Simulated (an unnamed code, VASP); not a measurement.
# One calculation of EuSiF, two programs

Contents of INCAR:

```
SYSTEM = EuSiF
PREC = Accurate
ENCUT = 600
EDIFF = 1E-6
ISMEAR = 0
SIGMA = 0.1
LREAL = .False.
LASPH = .True.
NELM = 150
ALGO = Normal
ISIF = 3
LWAVE = .False.
LCHARG = .False.
ISPIN = 2
MAGMOM = 7 0 0
LORBIT = 11
LMAXMIX = 6
GGA = PE
IBRION = 2
NSW = 90
EDIFFG = -0.04
```

The input KPOINTS:

```
regular mesh
0
Gamma
  4 4 4
  0 0 0
```

Contents of POSCAR:

```
EuSiF
1.0
    4.0725982000      0.0000000000      0.0000000000
    0.0000000000      4.0725982000      0.0000000000
    0.0000000000      0.0000000000      3.7960676500
Eu Si F
1 1 1
Direct
    0.0000000000      0.0000000000      0.5000000000
    0.5000000000      0.5000000000      0.5000000000
    0.5000000000      0.5000000000      0.0000000000
```

Input for the unnamed code:

```yaml
crystal:
  lattice:
    - [4.0725982, 0.0, 0.0]
    - [0.0, 4.0725982, 0.0]
    - [0.0, 0.0, 3.79606765]
  atoms:
    - { symbol: Eu, position: [0.0, 0.0, 0.5], spin: 7.0 }
    - { symbol: Si, position: [0.5, 0.5, 0.5] }
    - { symbol: F, position: [0.5, 0.5, 0.0] }
basis:
  ecutwfc: 420
kpoints:
  mp_grid: { grid: [4, 4, 4] }
hamiltonian:
  xc: pbe
scf:
  occupations: { method: gaussian, width: 0.1 }
  lower_state_search: "off"
output:
  forces: true
  stress: true
  eigenvalues: true
  populations: true
magnetization:
  spin_polarized: true
relax:
  adjacent_minimum: "off"
  f_tol: 0.04
  max_steps: 70
  cell: { stress_tol: 0.4 }
```

Alike in both runs: task relaxation of cell and atoms; functional PBE; k mesh 4 × 4 × 4; occupations gaussian, width 0.1 eV; collinear spin.

|  | VASP | unnamed code |
| --- | --- | --- |
| version | VASP 6.6.1 | unnamed code |
| potentials or method | VASP PAW PBE potentials, release 64 (Eu, Si, F), cutoff 600 eV | scalar-relativistic, plane waves, PAW |
| valence electrons in the cell | 28 | 28 |

The unnamed code gave:

| Property | Result |
| --- | --- |
| gap on the k mesh at the Fermi level, each at its own relaxed structure (eV) | none |
| net moment per atom (μB) | 2.43 |
| size of the moment on the site where the two differ most (μB) | 6.80 |
| relaxed volume (Å³/atom) | 26.86 |
| relaxed length of the cell vector where the two differ most in proportion (Å) | 4.300 |

What did VASP give for the same quantities?

gap on the k mesh at the Fermi level, each at its own relaxed structure (eV): none; net moment per atom (μB): 2.42; size of the moment on the site where the two differ most (μB): 6.61; relaxed volume (Å³/atom): 26.65; relaxed length of the cell vector where the two differ most in proportion (Å): 4.287.

Site moments also hang on the region over which each program counts them. A gap of «none» marks a metal or a gap that the smearing closes.

The k mesh is coarse, so the values compare programs but aren't converged. Spin-orbit coupling is off throughout. Noted on VASP's run: the volume moved by over 15 %.

Run times:

|  | unnamed code | VASP |
| --- | --- | --- |
| wall time | 25 s | not given |
| run on | 1 thread | 1 core |
| processor | Intel Xeon 6975P-C (Granite Rapids) | Intel Xeon 8259CL |
| launch command | `dft run input.yaml --threads 1 --pin off --max-ram 2560MiB --backend cpu --events-out ev --progress --plain --runs-dir out` | `mpirun -np 1 vasp_std > vasp.out` |

Each time is that of a single run on a shared host, so it is rough. The unnamed code's time covers its whole relaxation, of 10 steps. The unnamed code was a development build.
